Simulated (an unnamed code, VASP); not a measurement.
# Al3Bi2O: VASP beside the unnamed code

```
Al Bi O
1.0
    10.27707    0.00000    0.00000
     0.00000    1.62268    4.29571
     0.00000   -1.62268    4.29571
Al Bi O
3 2 1
Cartesian
  6.7145 0.0000 6.9691
  3.5625 0.0000 6.9691
  5.1385 0.0000 0.4343
  8.4065 0.0000 0.9384
  1.8705 0.0000 0.9384
  5.1385 0.0000 5.7009
```

Alike in both runs: functional PBE; k mesh 4 × 8 × 8; occupations gaussian, width 0.1 eV; no spin polarisation.

The unnamed code relaxed the structure, and its values are those at the end. VASP's run is a single point on that final structure, the one shown.

```csv
,VASP,unnamed code
version,VASP 6.6.1,unnamed code
potentials or method,"VASP PAW PBE potentials, release 64 (Al, Bi_d, O)","scalar-relativistic, plane waves, PAW"
plane-wave cutoff (eV),520,420
valence electrons in the cell,45,45
```

|  | VASP | unnamed code | unnamed code less VASP |
| --- | --- | --- | --- |
| gap on the k mesh at the Fermi level (eV) | none | none | - |
| pressure (GPa) | -0.1 | 0.0 | +0.07 |
| rms of the force components (eV/Å) | 0.004 | 0.003 | -0.0009 |

A gap of «none» marks a metal or a gap that the smearing closes. With one functional, cell and mesh, what is left measures potentials, basis and numerics.

Spin-orbit coupling is off throughout.

Run times:

|  | VASP | unnamed code |
| --- | --- | --- |
| wall time | not given | 14 min |
| run on | 1 core | 1 thread |
| processor | Intel Xeon 6975P-C (Granite Rapids) | Arm Neoverse V1 |
| launch command | `mpirun -np 1 vasp_std > vasp.out` | `dft run input.yaml --threads 1 --pin off --max-ram 2560MiB --backend cpu --events-out ev --progress --plain --runs-dir out` |

Each time is that of a single run on a shared host, so it is rough. The unnamed code's time covers its whole relaxation, of 23 steps. The unnamed code was a development build.
